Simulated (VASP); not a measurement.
**GaWS2N (an interface model): single point with PBEsol+D3(BJ)**

System: GaWS2N (an interface model).

```
CELL_PARAMETERS angstrom
3.12363 0.00000 0.00000
-1.56182 2.70514 0.00000
0.00000 0.00000 21.34000
ATOMIC_POSITIONS crystal
S 0.66667 0.33333 0.35580
S 0.66667 0.33333 0.50310
W 0.33333 0.66667 0.42949
Ga 0.33333 0.66667 0.64110
N 0.00000 0.00000 0.64269
```

* Program: VASP 6.6.1
* Task: single point
* Functional: PBEsol
* Dispersion: D3(BJ)
* Potentials or basis: VASP PAW PBE potentials, release 64 (S, W_sv, Ga_d, N)
* Cutoff: 520 eV
* k mesh: 12 × 12 × 1
* Occupations: gaussian, width 0.04 eV
* Spin: no spin polarisation
* Dipole correction: yes
* Further INCAR settings: ALGO = Fast; EDIFF = 1e-06; NBANDS = 30

```yaml
Largest_force: 0.023 eV/Å
Band_gap_on_the_k_mesh: 1.87 eV
Dispersion_energy_per_atom: -0.240 eV
```

Forces in eV/Å, atoms in the order of the input:
```
S    0.000  0.000 -0.023
S    0.000  0.000  0.021
W    0.000  0.000  0.000
Ga   0.000  0.000  0.007
N    0.000  0.000 -0.005
```

Levels at points of the mesh, in eV from the valence-band top:
```csv
k point,band 20,band 21,band 22,band 23,band 24,band 25
"(0.00, 0.00, 0.00)",-0.27,-0.21,-0.21,2.86,2.86,3.01
"(0.50, 0.00, 0.00)",-1.32,-1.23,-0.48,2.94,3.25,3.57
```

Wall time 90 s on 1 thread of Intel(R) Xeon(R) 6975P-C (Granite Rapids) (shared host), peak memory 0.37 GiB.

Caveat: the PAW data sets were made with another functional, which shifts forces and pressure a little; spin-orbit coupling is left out, which moves the levels of the heavy elements.
